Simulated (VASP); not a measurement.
# CrGe4Mo (P4/mmm) in VASP: settings compared

The runs below take CrGe4Mo through relaxation of shape and atoms at fixed volume, single point, with PBE, RPBE.

All numbers are computed with VASP 6.6.1; they aren't measurements. Logs are shortened: lines on timing, memory, paths and dates and some standing lists are left out, and cuts for length are marked.

### 1 The cell of the first run

The structure is tetragonal, space group P4/mmm (No. 123). The conventional cell has a = 3.257 Å, b = 3.257 Å, c = 8.088 Å, α = 90.00°, β = 90.00°, γ = 90.00°. Cr (site symmetry 4/mmm) has 10 Ge at 2.63 to 2.70 Å and 4 Cr at 3.26 Å within 3.5 Å. Within 3.5 Å of Ge (site symmetry 4mm) lie 4 Mo at 2.67 Å and 9 Ge at 2.69 to 3.26 Å and 1 Cr at 2.70 Å. Within 3.3 Å of Ge (site symmetry 4mm) lie 9 Ge at 2.53 to 3.26 Å and 4 Cr at 2.63 Å and 1 Mo at 2.78 Å. Mo (site symmetry 4/mmm) has 10 Ge at 2.67 to 2.78 Å and 4 Mo at 3.26 Å within 3.5 Å.

### 2 Relaxation of shape and atoms at fixed volume, PBE (14.30 Å³/atom)

Input file INCAR:

```
SYSTEM = CrGe4Mo
ALGO = Fast
EDIFF = 1E-6
EDIFFG = -0.01
ENCUT = 600
GGA = PE
IBRION = 2
ISIF = 4
ISMEAR = 0
LASPH = .TRUE.
LCHARG = .FALSE.
LREAL = .FALSE.
LWAVE = .FALSE.
NELM = 60
NSW = 50
PREC = Accurate
SIGMA = 0.1
```

Input file KPOINTS:

```
k-points
0
G
  12 12 6
  0 0 0
```

Input file POSCAR:

```
CrGe4Mo
1.0
    3.2569981296      0.0000000000      0.0000000000
    0.0000000000      3.2569981296      0.0000000000
    0.0000000000      0.0000000000      8.0875287957
Cr Ge Mo
1 4 1
Direct
    0.0000000000      0.0000000000      0.0000000000
    0.0000000000      0.0000000000      0.6661190000
    0.5000000000      0.5000000000      0.1562800000
    0.0000000000      0.0000000000      0.3338810000
    0.5000000000      0.5000000000      0.8437200000
    0.5000000000      0.5000000000      0.5000000000
```

Potentials or basis: VASP PAW PBE potentials, release 64 (Cr_pv, Ge_d, Mo_sv).

Launch:

```sh
$ cat potpaw_PBE.64/Cr_pv/POTCAR potpaw_PBE.64/Ge_d/POTCAR potpaw_PBE.64/Mo_sv/POTCAR > POTCAR
$ mpirun -np 1 vasp_std > vasp.out
```

OUTCAR:

```text
SYSTEM = CrGe4Mo
   EDIFF = 1E-6
   EDIFFG = -0.01
   ENCUT = 600
   GGA = PE
   IBRION = 2
   ISIF = 4
   ISMEAR = 0
   LASPH = .TRUE.
   LREAL = .FALSE.
   NELM = 60
   NSW = 50
   PREC = Accurate

 ion  position               nearest neighbor table
   1  0.000  0.000  0.000-   3 2.63   5 2.63   3 2.63   5 2.63   3 2.63   5 2.63   3 2.63   5 2.63
                             4 2.70   2 2.70
   2  0.000  0.000  0.666-   6 2.67   6 2.67   6 2.67   6 2.67   4 2.69   1 2.70   5 2.71   5 2.71
                             5 2.71   5 2.71
   3  0.500  0.500  0.156-   5 2.53   1 2.63   1 2.63   1 2.63   1 2.63   4 2.71   4 2.71   4 2.71
                             4 2.71   6 2.78
   4  0.000  0.000  0.334-   6 2.67   6 2.67   6 2.67   6 2.67   2 2.69   1 2.70   3 2.71   3 2.71
                             3 2.71   3 2.71
   5  0.500  0.500  0.844-   3 2.53   1 2.63   1 2.63   1 2.63   1 2.63   2 2.71   2 2.71   2 2.71
                             2 2.71   6 2.78
   6  0.500  0.500  0.500-   2 2.67   4 2.67   2 2.67   4 2.67   2 2.67   4 2.67   2 2.67   4 2.67
                             3 2.78   5 2.78

  LATTYP: Found a simple tetragonal cell.
 ALAT       =     3.2569981296
 C/A-ratio  =     2.4831235616

  Lattice vectors:

 A1 = (   3.2569981296,   0.0000000000,   0.0000000000)
 A2 = (   0.0000000000,   3.2569981296,   0.0000000000)
 A3 = (   0.0000000000,   0.0000000000,   8.0875287957)

Analysis of symmetry for initial positions (statically):
=====================================================================
 Subroutine PRICEL returns:
 Original cell was already a primitive cell.

 Routine SETGRP: Setting up the symmetry group for a
 simple tetragonal supercell.

 Subroutine GETGRP returns: Found 16 space group operations
 (whereof 16 operations were pure point group operations)
 out of a pool of 16 trial point group operations.

The static configuration has the point symmetry D_4h.

Analysis of symmetry for dynamics (positions and initial velocities):
=====================================================================
 Subroutine PRICEL returns:
 Original cell was already a primitive cell.

 Routine SETGRP: Setting up the symmetry group for a
 simple tetragonal supercell.

 Subroutine GETGRP returns: Found 16 space group operations
 (whereof 16 operations were pure point group operations)
 out of a pool of 16 trial point group operations.

The dynamic configuration has the point symmetry D_4h.

 Subroutine INISYM returns: Found 16 space group operations
 (whereof 16 operations are pure point group operations),
 and found     1 'primitive' translations

----------------------------------------------------------------------------------------

                                     Primitive cell

  volume of cell :      85.7928

  direct lattice vectors                    reciprocal lattice vectors
     3.256998130  0.000000000  0.000000000     0.307031186  0.000000000  0.000000000
     0.000000000  3.256998130  0.000000000     0.000000000  0.307031186  0.000000000
     0.000000000  0.000000000  8.087528796     0.000000000  0.000000000  0.123647164

  length of vectors
     3.256998130  3.256998130  8.087528796     0.307031186  0.307031186  0.123647164

  position of ions in fractional coordinates (direct lattice)
     0.000000000  0.000000000  0.000000000
     0.000000000  0.000000000  0.666119000
     0.500000000  0.500000000  0.156280000
     0.000000000  0.000000000  0.333881000
     0.500000000  0.500000000  0.843720000
     0.500000000  0.500000000  0.500000000

  ion indices of the primitive-cell ions
   primitive index   ion index
                 1           1
                 2           2
                 3           3
                 4           4
                 5           5
                 6           6

----------------------------------------------------------------------------------------

 KPOINTS: k-points

Automatic generation of k-mesh.
 Grid dimensions read from file:
 generate k-points for:   12   12    6

 Generating k-lattice:

  Cartesian coordinates                     Fractional coordinates (reciprocal lattice)
     0.025585932  0.000000000  0.000000000     0.083333333  0.000000000  0.000000000
     0.000000000  0.025585932  0.000000000     0.000000000  0.083333333  0.000000000
     0.000000000  0.000000000  0.020607861     0.000000000  0.000000000  0.166666667

  Length of vectors
     0.025585932  0.025585932  0.020607861

  Shift w.r.t. Gamma in fractional coordinates (k-lattice)
     0.000000000  0.000000000  0.000000000

 Subroutine IBZKPT returns following result:
 ===========================================

 Found    112 irreducible k-points:

 Following reciprocal coordinates:
            Coordinates               Weight
  0.000000  0.000000  0.000000      1.000000
  0.083333  0.000000  0.000000      4.000000
  0.166667  0.000000  0.000000      4.000000
  0.250000  0.000000  0.000000      4.000000
  0.333333  0.000000  0.000000      4.000000
  0.416667  0.000000  0.000000      4.000000
[... 16 lines left out ...]
  0.333333  0.333333  0.000000      4.000000
  0.416667  0.333333  0.000000      8.000000
 [... further k-points ...]
   k-points           NKPTS =    112   k-points in BZ     NKDIM =    112   number of bands    NBANDS=     49
   number of dos      NEDOS =    301   number of ions     NIONS =      6
   total plane-waves  NPLWV =  54880
   dimension x,y,z NGX =    28 NGY =   28 NGZ =   70
   dimension x,y,z NGXF=    56 NGYF=   56 NGZF=  140
   ions per type =               1   4   1
   NGX,Y,Z   is equivalent  to a cutoff of  14.29, 14.29, 14.39 a.u.
   NGXF,Y,Z  is equivalent  to a cutoff of  28.58, 28.58, 28.78 a.u.
 SYSTEM =  CrGe4Mo
   PREC   = accura    normal or accurate (medium, high low for compatibility)
   ISTART =      0    job   : 0-new  1-cont  2-samecut
   ICHARG =      2    charge: 1-file 2-atom 10-const
   ISPIN  =      1    spin polarized calculation?
   LNONCOLLINEAR =      F non collinear calculations
   LSORBIT =      F    spin-orbit coupling
   LASPH  =      T    aspherical Exc in radial PAW
   ENCUT  =  600.0 eV  44.10 Ry    6.64 a.u.   6.51  6.51 16.15*2*pi/ulx,y,z
   NELM   =     60;   NELMIN=  2; NELMDL= -5     # of ELM steps
   EDIFF  = 0.1E-05   stopping-criterion for ELM
   LREAL  =      F    real-space projection
   EDIFFG = -.1E-01   stopping-criterion for IOM
   NSW    =     50    number of steps for IOM
   IBRION =      2    ionic relax: 0-MD 1-quasi-New 2-CG
   NFREE  =      1    steps in history (QN), initial steepest desc. (CG)
   ISIF   =      4    stress and relaxation
   ISYM   =      2    0-nonsym 1-usesym 2-fastsym
   POTIM  = 0.5000    time-step for ionic-motion
   TEBEG  =    0.0;   TEEND  =   0.0 temperature during run
   PSTRESS=    0.0 pullay stress
   NELECT =      82.0000    total number of electrons
   NUPDOWN=      -1.0000    fix difference up-down
   EMIN   =  10.00;   EMAX   =-10.00  energy-range for DOS
   EFERMI =   0.00;   METHOD = LEGACY
   ISMEAR =     0;   SIGMA  =   0.10  broadening in eV -4-tet -1-fermi 0-gaus
   EFERMI_NEDOS =   21; number of points for ismear=-14 and -15
   IALGO  =     68    algorithm
   IMIX   =      4    mixing-type and parameters
     AMIX     =   0.40;   BMIX     =  1.00
     AMIX_MAG =   1.60;   BMIX_MAG =  1.00
  volume/ion in A,a.u.               =      14.30        96.49
  Fermi-wavevector in a.u.,A,eV,Ry     =   1.612609  3.047390 35.382070  2.600509
  Thomas-Fermi vector in A             =   2.707812
   LORBIT       =      0    0 simple, 1 ext, 2 COOP (PROOUT), +10 PAW based schemes
   GGA     = PE    functional components
   LHFCALC =     F    Hartree Fock is set to
   AEXX    =    0.0000 exact exchange contribution
   IVDW    =     0    specifies the selected vdW correction
   LEPSILON=     F    determine dielectric tensor
   LRPA    =     F    only Hartree local field effects (RPA)
 conjugate gradient relaxation of ions
 non-spin polarized calculation
 RMM-DIIS sequential band-by-band and
 Gauss-broadening in eV      SIGMA  =   0.10
  energy-cutoff  :      600.00
  volume of cell :       85.79
 maximum number of plane-waves:      2905
 NGX is ok and might be reduce to    28

--------------------------------------- Ionic step        1  -------------------------------------------

 number of electron      82.0000031 magnetization

 Free energy of the ion-electron system (eV)
  ---------------------------------------------------
  ext. energy  EPLUGINS =         0.00000000
  ---------------------------------------------------
  free energy    TOTEN  =       -38.65549332 eV

  energy without entropy =      -38.65087502  energy(sigma->0) =      -38.65318417

------------------------ aborting loop because EDIFF is reached ----------------------------------------

  FORCE on cell =-STRESS in cart. coord.  units (eV):
  Direction    XX          YY          ZZ          XY          YZ          ZX
  --------------------------------------------------------------------------------------
  -------------------------------------------------------------------------------------
  Total        2.7597239      2.7597239      2.9394083      0.0000000      0.0000000      0.0000000
  in kB       51.5377392     51.5377392     54.8933375      0.0000000      0.0000000      0.0000000
  external PRESSURE =      52.6562720 kB  Pullay stress =       0.0000000 kB
[... 105 lines left out ...]
  energy  without entropy=      -38.6517645173  energy(sigma->0) =      -38.65412166

--------------------------------------- Ionic step        4  -------------------------------------------

 number of electron      82.0000025 magnetization

 Free energy of the ion-electron system (eV)
  ---------------------------------------------------
  ext. energy  EPLUGINS =         0.00000000
  ---------------------------------------------------
  free energy    TOTEN  =       -38.65658639 eV

  energy without entropy =      -38.65187707  energy(sigma->0) =      -38.65423173

 E-fermi :  10.2960     XC(G=0): -12.9019

 val. band max:       10.2577851383   @ k =   0.1667   0.0833   0.0000
 cond. band min:      10.3050428534   @ k =   0.0833   0.0000   0.0000
 fundamental gap:      0.0472577151
 Fermi energy:        10.2960192498

 k-point     1 :       0.0000    0.0000    0.0000
  band No.  band energies     occupation
      1     -50.4934      2.00000
      2     -32.6600      2.00000
      3     -32.6600      2.00000
      4     -32.5516      2.00000
      5     -24.6627      2.00000
      6     -24.5585      2.00000
[... 1237 lines left out ...]
     48      13.6667      0.00000
     49      13.8414      0.00000

 [... further k-points ...]

------------------------ aborting loop because EDIFF is reached ----------------------------------------

  FORCE on cell =-STRESS in cart. coord.  units (eV):
  Direction    XX          YY          ZZ          XY          YZ          ZX
  --------------------------------------------------------------------------------------
  -------------------------------------------------------------------------------------
  Total        2.7451234      2.7451234      2.7807049      0.0000000      0.0000000      0.0000000
  in kB       51.2650748     51.2650748     51.9295582      0.0000000      0.0000000      0.0000000
  external PRESSURE =      51.4865693 kB  Pullay stress =       0.0000000 kB
[... 21 lines left out ...]
  FREE ENERGIE OF THE ION-ELECTRON SYSTEM (eV)
  ---------------------------------------------------
  free  energy   TOTEN  =       -38.6565863915 eV

  energy  without entropy=      -38.6518770662  energy(sigma->0) =      -38.65423173

 reached required accuracy - stopping structural energy minimisation
```

It took 20 min on 1 thread of AMD EPYC 9755, shared host; peak memory 0.57 GiB.

Results:

```
Free energy                  : -38.6566 eV
Energy gained by relaxing    : 0.2 meV/atom
Ionic steps                  : 4
Pressure after relaxing      : 5.1 GPa
Largest force after relaxing : 0.006 eV/Å
Band gap on the k mesh       : zero (bands 41 and 42 overlap by 0.80 eV)
```

Forces on the atoms (eV/Å):
```
Cr   0.000  0.000  0.000
Ge   0.000  0.000 -0.006
Ge   0.000  0.000  0.002
Ge   0.000  0.000  0.006
Ge   0.000  0.000 -0.002
Mo   0.000  0.000  0.000
```

Step by step:
| step | energy change (eV) | largest force (eV/Å) | pressure (GPa) | volume (Å³) |
| --- | --- | --- | --- | --- |
| 1 | 0.0000 | 0.1333 | 5.27 | 85.79 |
| 2 | -0.0010 | 0.0229 | 5.15 | 85.79 |
| 3 | -0.0010 | 0.0214 | 5.20 | 85.79 |
| 4 | -0.0011 | 0.0061 | 5.15 | 85.79 |

Final structure:
```
CELL_PARAMETERS angstrom
3.25704 0.00000 0.00000
0.00000 3.25704 0.00000
0.00000 0.00000 8.08733
ATOMIC_POSITIONS crystal
Cr 0.00000 0.00000 0.00000
Ge 0.00000 0.00000 0.66714
Ge 0.50000 0.50000 0.15640
Ge 0.00000 0.00000 0.33286
Ge 0.50000 0.50000 0.84360
Mo 0.50000 0.50000 0.50000
```

Caveat: the run has no spin polarisation. Spin polarisation is off, so any magnetic state and its effect on volume and gap are missing.

[end of part 1 of 2]

The gap in the log of VASP goes by the Fermi energy; the results here count the filled bands.